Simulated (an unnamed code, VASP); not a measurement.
One calculation of Co3Sn2, two programs

```
Co Sn
1.0
     4.63150    0.00000    0.00000
    -2.31575    4.01099    0.00000
     0.00000    0.00000    4.99313
Co Sn
3 2
Direct
  0.00000 0.00000 0.74610
  0.00000 0.00000 0.25390
  0.66667 0.33333 0.00000
  0.66667 0.33333 0.50000
  0.33333 0.66667 0.00000
```

Change from the starting cell: strain +0.1125 x Voigt [1, 1, 0, 0, 0, 0], atoms carried along.

Alike in both runs: task single point; functional PBEsol; k mesh 12 × 12 × 10; occupations gaussian, width 0.15 eV; collinear spin.

|  | VASP | unnamed code |
| --- | --- | --- |
| version | VASP 6.6.1 | unnamed code |
| potentials or method | VASP PAW PBE potentials, release 64 (Co, Sn_d) | scalar-relativistic, plane waves, PAW |
| plane-wave cutoff (eV) | 600 | 420 |
| valence electrons in the cell | 55 | 79 |

|  | VASP | unnamed code | unnamed code less VASP |
| --- | --- | --- | --- |
| gap on the k mesh at the Fermi level (eV) | none | none | - |
| pressure (GPa) | -17.0 | -17.0 | 0.00 |
| traceless stress, the component that is largest in VASP (GPa) | 8.36 | 8.44 | +0.083 |
| rms of the force components (eV/Å) | 0.027 | 0.028 | +0.0004 |
| net moment per atom (μB) | 0.74 | 0.75 | +0.009 |
| size of the moment on the site where the two differ most (μB) | 0.05 | 0.02 | -0.030 |

VASP's potentials were made for PBE, not for PBEsol. Site moments also hang on the region over which each program counts them. Atom by atom the forces differ by 0.000 eV/Å (rms over components). A gap of «none» marks a metal or a gap that the smearing closes. VASP's potentials hold 55 valence electrons a cell and the unnamed code's 79, so a difference there can come from the potentials and not from the codes.

Run times:

|  | VASP | unnamed code |
| --- | --- | --- |
| wall time | not given | 115 s |
| run on | 4 cores (one MPI rank each) | 1 thread |
| processor | Intel Xeon Platinum 8259CL (Skylake/Cascade Lake) | Intel Xeon 6975P-C (Granite Rapids) |
| launch command | `mpirun -np 4 vasp_std > vasp.out` | `dft run input.yaml --threads 1 --pin off --max-ram 2560MiB --backend cpu --events-out ev --progress --plain --runs-dir out` |

Each time is that of a single run on a shared host, so it is rough. A time includes anything else that the run computed. The unnamed code was a development build.
